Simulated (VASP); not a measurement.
# LaBe2 (P4/mmm) in VASP: relaxation of cell and atoms with PBE

Aim: the relaxation of cell and atoms of LaBe2 with PBE.

Program: VASP 6.6.1. These are calculated values, not measurements. Logs are shortened: lines on timing, memory, paths and dates and some standing lists are left out, and cuts for length are marked.

### Step 1. The cell of the first run

It takes space group P4/mmm (No. 123, tetragonal). The conventional cell has a = 3.037 Å, b = 3.037 Å, c = 5.023 Å, α = 90.00°, β = 90.00°, γ = 90.00°. La (site symmetry 4/mmm) has 6 Be at 2.15 to 2.51 Å within 2.8 Å. Be (site symmetry 4/mmm) has 2 La at 2.51 Å and 12 Be at 3.04 to 3.30 Å within 3.4 Å. Within 2.8 Å of Be (site symmetry 4/mmm) lie 4 La at 2.15 Å.

The cell was generated, and may not be a known phase.

### Step 2. Relaxation of cell and atoms, PBE

Input file INCAR:

```
SYSTEM = LaBe2
PREC     = Accurate       ! precision mode
ENCUT    = 600            ! plane-wave cutoff, eV
EDIFF    = 1E-7           ! SCF threshold, eV
ISMEAR   = 0              ! smearing method
SIGMA    = 0.2            ! smearing width, eV
LREAL    = .False.        ! projectors in reciprocal space
LASPH    = .True.         ! aspherical terms in the spheres
NELM     = 200            ! most SCF steps
ALGO     = Normal         ! electronic algorithm
ISIF     = 3              ! what is computed and relaxed
LWAVE    = .False.        ! write WAVECAR
LCHARG   = .False.        ! write CHGCAR
GGA      = PE             ! functional
IBRION   = 2              ! ionic algorithm
NSW      = 36             ! ionic steps
EDIFFG   = -0.08          ! ionic threshold
GGA_COMPAT= .False.      
NELMIN   = 4            
LMAXMIX  = 6              ! l up to which the mixer works
```

Input file KPOINTS:

```
Automatic mesh
0
Gamma
  6 6 4
  0 0 0
```

Input file POSCAR:

```
LaBe2
1.0
    3.0372465700      0.0000000000      0.0000000000
    0.0000000000      3.0372465700      0.0000000000
    0.0000000000      0.0000000000      5.0228723900
La Be
1 2
Direct
    0.5000000000      0.5000000000      0.5000000000
    0.5000000000      0.5000000000      0.0000000000
    0.0000000000      0.0000000000      0.5000000000
```

Potentials or basis: VASP PAW PBE potentials, release 64 (La, Be).

Launch:

```sh
> cat potpaw_PBE.64/La/POTCAR potpaw_PBE.64/Be/POTCAR > POTCAR
> mpirun -np 1 vasp_std > vasp.out
```

OUTCAR:

```text
SYSTEM = LaBe2
   PREC = Accurate
   ENCUT = 600
   EDIFF = 1E-7
   ISMEAR = 0
   LREAL = .False.
   LASPH = .True.
   NELM = 200
   ISIF = 3
   GGA = PE
   IBRION = 2
   NSW = 36
   EDIFFG = -0.08
   NELMIN = 4

 ion  position               nearest neighbor table
   1  0.500  0.500  0.500-   3 2.15   3 2.15   3 2.15   3 2.15   2 2.51   2 2.51
   2  0.500  0.500  0.000-   1 2.51   1 2.51
   3  0.000  0.000  0.500-   1 2.15   1 2.15   1 2.15   1 2.15

  LATTYP: Found a simple tetragonal cell.
 ALAT       =     3.0372465700
 C/A-ratio  =     1.6537585192

  Lattice vectors:

 A1 = (   3.0372465700,   0.0000000000,   0.0000000000)
 A2 = (   0.0000000000,   3.0372465700,   0.0000000000)
 A3 = (   0.0000000000,   0.0000000000,   5.0228723900)

Analysis of symmetry for initial positions (statically):
=====================================================================
 Subroutine PRICEL returns:
 Original cell was already a primitive cell.

 Routine SETGRP: Setting up the symmetry group for a
 simple tetragonal supercell.

 Subroutine GETGRP returns: Found 16 space group operations
 (whereof 16 operations were pure point group operations)
 out of a pool of 16 trial point group operations.

The static configuration has the point symmetry D_4h.

Analysis of symmetry for dynamics (positions and initial velocities):
=====================================================================
 Subroutine PRICEL returns:
 Original cell was already a primitive cell.

 Routine SETGRP: Setting up the symmetry group for a
 simple tetragonal supercell.

 Subroutine GETGRP returns: Found 16 space group operations
 (whereof 16 operations were pure point group operations)
 out of a pool of 16 trial point group operations.

The dynamic configuration has the point symmetry D_4h.

 Subroutine INISYM returns: Found 16 space group operations
 (whereof 16 operations are pure point group operations),
 and found     1 'primitive' translations

----------------------------------------------------------------------------------------

                                     Primitive cell

  volume of cell :      46.3353

  direct lattice vectors                    reciprocal lattice vectors
     3.037246570  0.000000000  0.000000000     0.329245577  0.000000000  0.000000000
     0.000000000  3.037246570  0.000000000     0.000000000  0.329245577  0.000000000
     0.000000000  0.000000000  5.022872390     0.000000000  0.000000000  0.199089271

  length of vectors
     3.037246570  3.037246570  5.022872390     0.329245577  0.329245577  0.199089271

  position of ions in fractional coordinates (direct lattice)
     0.500000000  0.500000000  0.500000000
     0.500000000  0.500000000  0.000000000
     0.000000000  0.000000000  0.500000000

[... 36 lines left out ...]
  0.333333  0.000000  0.000000      4.000000
  0.500000  0.000000  0.000000      2.000000
  0.166667  0.166667  0.000000      4.000000
  0.333333  0.166667  0.000000      8.000000
[... 16 lines left out ...]
  0.333333  0.000000  0.500000      4.000000
  0.500000  0.000000  0.500000      2.000000
 [... further k-points ...]
   k-points           NKPTS =     30   k-points in BZ     NKDIM =     30   number of bands    NBANDS=     11
   number of dos      NEDOS =    301   number of ions     NIONS =      3
   total plane-waves  NPLWV =  23040
   dimension x,y,z NGX =    24 NGY =   24 NGZ =   40
   dimension x,y,z NGXF=    48 NGYF=   48 NGZF=   80
   ions per type =               1   2
   NGX,Y,Z   is equivalent  to a cutoff of  13.14, 13.14, 13.24 a.u.
   NGXF,Y,Z  is equivalent  to a cutoff of  26.27, 26.27, 26.48 a.u.
 SYSTEM =  LaBe2
   PREC   = accura    normal or accurate (medium, high low for compatibility)
   ISTART =      0    job   : 0-new  1-cont  2-samecut
   ICHARG =      2    charge: 1-file 2-atom 10-const
   ISPIN  =      1    spin polarized calculation?
   LNONCOLLINEAR =      F non collinear calculations
   LSORBIT =      F    spin-orbit coupling
   LASPH  =      T    aspherical Exc in radial PAW
   ENCUT  =  600.0 eV  44.10 Ry    6.64 a.u.   6.07  6.07 10.03*2*pi/ulx,y,z
   NELM   =    200;   NELMIN=  4; NELMDL= -5     # of ELM steps
   EDIFF  = 0.1E-06   stopping-criterion for ELM
   LREAL  =      F    real-space projection
   EDIFFG = -.8E-01   stopping-criterion for IOM
   NSW    =     36    number of steps for IOM
   IBRION =      2    ionic relax: 0-MD 1-quasi-New 2-CG
   NFREE  =      1    steps in history (QN), initial steepest desc. (CG)
   ISIF   =      3    stress and relaxation
   ISYM   =      2    0-nonsym 1-usesym 2-fastsym
   POTIM  = 0.5000    time-step for ionic-motion
   TEBEG  =    0.0;   TEEND  =   0.0 temperature during run
   PSTRESS=    0.0 pullay stress
   NELECT =      15.0000    total number of electrons
   NUPDOWN=      -1.0000    fix difference up-down
   EMIN   =  10.00;   EMAX   =-10.00  energy-range for DOS
   EFERMI =   0.00;   METHOD = LEGACY
   ISMEAR =     0;   SIGMA  =   0.20  broadening in eV -4-tet -1-fermi 0-gaus
   EFERMI_NEDOS =   21; number of points for ismear=-14 and -15
   IALGO  =     38    algorithm
   IMIX   =      4    mixing-type and parameters
     AMIX     =   0.40;   BMIX     =  1.00
     AMIX_MAG =   1.60;   BMIX_MAG =  1.00
  volume/ion in A,a.u.               =      15.45       104.23
  Fermi-wavevector in a.u.,A,eV,Ry     =   1.124090  2.124223 17.192034  1.263579
  Thomas-Fermi vector in A             =   2.260760
   LORBIT       =      0    0 simple, 1 ext, 2 COOP (PROOUT), +10 PAW based schemes
   GGA     = PE    functional components
   LHFCALC =     F    Hartree Fock is set to
   AEXX    =    0.0000 exact exchange contribution
   IVDW    =     0    specifies the selected vdW correction
   LEPSILON=     F    determine dielectric tensor
   LRPA    =     F    only Hartree local field effects (RPA)
 conjugate gradient relaxation of ions
 non-spin polarized calculation
 Gauss-broadening in eV      SIGMA  =   0.20
  energy-cutoff  :      600.00
  volume of cell :       46.34
 maximum number of plane-waves:      1568
   NGX = 13   NGY = 13   NGZ = 21

--------------------------------------- Ionic step        1  -------------------------------------------

 number of electron      14.9999999 magnetization

 Free energy of the ion-electron system (eV)
  ---------------------------------------------------
  ext. energy  EPLUGINS =         0.00000000
  ---------------------------------------------------
  free energy    TOTEN  =        -3.23564788 eV

  energy without entropy =       -3.17027178  energy(sigma->0) =       -3.20295983

 E-fermi :   7.8744     XC(G=0): -10.2514

 val. band max:        7.8651257084   @ k =   0.5000   0.0000   0.5000
 cond. band min:       7.8858032697   @ k =   0.1667   0.0000   0.0000
 fundamental gap:      0.0206775612
 Fermi energy:         7.8743629214
[... 939 lines left out ...]
--------------------------------------- Ionic step        8  -------------------------------------------

 number of electron      15.0000001 magnetization

 Free energy of the ion-electron system (eV)
  ---------------------------------------------------
  ext. energy  EPLUGINS =         0.00000000
  ---------------------------------------------------
  free energy    TOTEN  =        -7.19720326 eV

  energy without entropy =       -7.09766124  energy(sigma->0) =       -7.14743225

 E-fermi :   2.3052     XC(G=0):  -7.6017

 val. band max:        2.2987357737   @ k =   0.3333   0.3333   0.2500
 cond. band min:       2.3128984901   @ k =   0.5000   0.1667   0.0000
 fundamental gap:      0.0141627164
 Fermi energy:         2.3052276969
[... 366 lines left out ...]
  FREE ENERGIE OF THE ION-ELECTRON SYSTEM (eV)
  ---------------------------------------------------
  free  energy   TOTEN  =        -7.1972032623 eV

  energy  without entropy=       -7.0976612447  energy(sigma->0) =       -7.14743225

 reached required accuracy - stopping structural energy minimisation
```

OSZICAR:

```text
N       E                     dE             d eps       ncg     rms          rms(c)
DAV:   1     0.146563435815E+03    0.14656E+03   -0.63008E+03   660   0.199E+03
DAV:   2     0.723921389552E+01   -0.13932E+03   -0.13628E+03   988   0.287E+02
DAV:   3    -0.644543986708E+01   -0.13685E+02   -0.12971E+02  1094   0.121E+02
[... 128 lines left out ...]
DAV:   6    -0.719720233339E+01   -0.79180E-05   -0.15945E-05  1204   0.421E-02    0.618E-03
DAV:   7    -0.719720322530E+01   -0.89191E-06   -0.23972E-06   955   0.127E-02    0.117E-03
DAV:   8    -0.719720340539E+01   -0.18009E-06   -0.47239E-07   991   0.788E-03    0.718E-04
DAV:   9    -0.719720329226E+01    0.11313E-06   -0.32461E-08   540   0.340E-03    0.172E-04
DAV:  10    -0.719720326227E+01    0.29991E-07   -0.35217E-08   515   0.213E-03
   8 F= -.71972033E+01 E0= -.71474323E+01  d E =-.352130E-01
```

CONTCAR:

```text
LaBe2
   1.00000000000000
     4.0931067650556425   -0.0000000000000000   -0.0000000000000000
     0.0000000000000000    4.0931067650556425    0.0000000000000000
     0.0000000000000000    0.0000000000000000    5.8784839508541795
  La              Be
     1     2
Direct
     0.5000000000000000    0.5000000000000000    0.5000000000000000
     0.5000000000000000    0.5000000000000000    0.0000000000000000
     0.0000000000000000    0.0000000000000000    0.5000000000000000

  0.00000000E+00  0.00000000E+00  0.00000000E+00
  0.00000000E+00  0.00000000E+00  0.00000000E+00
  0.00000000E+00  0.00000000E+00  0.00000000E+00
```

It took 2.4 min on 1 thread of Intel Xeon 8481C, shared host; peak memory 0.19 GiB.

What came out:

```
Free energy                           : -7.1972 eV
Relaxed volume                        : 32.83 Å³/atom
Relaxed cell                          : a = 4.093 Å, b = 4.093 Å, c = 5.878 Å, α = 90.00°, β = 90.00°, γ = 90.00°
Space group after relaxing (to 0.1 Å) : P4/mmm (No. 123)
Energy gained by relaxing             : 1320.5 meV/atom
Ionic steps                           : 8
Pressure after relaxing               : -0.3 GPa
Band gap on the k mesh                : zero (an odd number of electrons rules out a gap without spin polarisation)
```

Step by step:
```tsv
step	energy change (eV)	largest force (eV/Å)	pressure (GPa)	volume (Å³)
1	0.0000	0.0000	41.06	46.34
2	-3.6981	0.0000	4.99	77.74
3	-3.8577	0.0000	2.70	85.16
4	-3.9048	0.0000	-0.60	101.29
5	-3.9263	0.0000	0.56	94.81
6	-3.9539	0.0000	0.11	96.70
7	-3.9606	0.0000	-0.37	99.07
8	-3.9616	0.0000	-0.26	98.49
```

Final structure:
```
La Be
1.0
     4.09311    0.00000    0.00000
     0.00000    4.09311    0.00000
     0.00000    0.00000    5.87848
La Be
1 2
Direct
  0.50000 0.50000 0.50000
  0.50000 0.50000 0.00000
  0.00000 0.00000 0.50000
```

Levels at points of the mesh, in eV from the Fermi level:
| k point | band 4 | band 5 | band 6 | band 7 | band 8 | band 9 | band 10 | band 11 |
| --- | --- | --- | --- | --- | --- | --- | --- | --- |
| (0.00, 0.00, 0.00) | -16.24 | -4.27 | -2.50 | 0.10 | 0.50 | 1.36 | 1.36 | 1.65 |
| (0.50, 0.00, 0.00) | -16.18 | -2.55 | -1.70 | -1.31 | -0.19 | -0.13 | 0.91 | 1.67 |
| (0.50, 0.50, 0.00) | -16.29 | -3.06 | -1.61 | 0.65 | 0.65 | 1.27 | 1.27 | 1.40 |
| (0.00, 0.00, 0.50) | -16.24 | -3.80 | -2.54 | -0.42 | 0.13 | 1.36 | 1.37 | 1.37 |
| (0.50, 0.00, 0.50) | -16.18 | -1.58 | -1.38 | -1.33 | -1.32 | -0.11 | -0.09 | 1.88 |
| (0.50, 0.50, 0.50) | -16.29 | -3.00 | -0.37 | -0.09 | -0.09 | 0.19 | 1.15 | 1.34 |

Caveat: the volume moved by over 15 % at a fixed basis, so the end points are rough; spin-orbit coupling is left out, which moves the levels of the heavy elements.
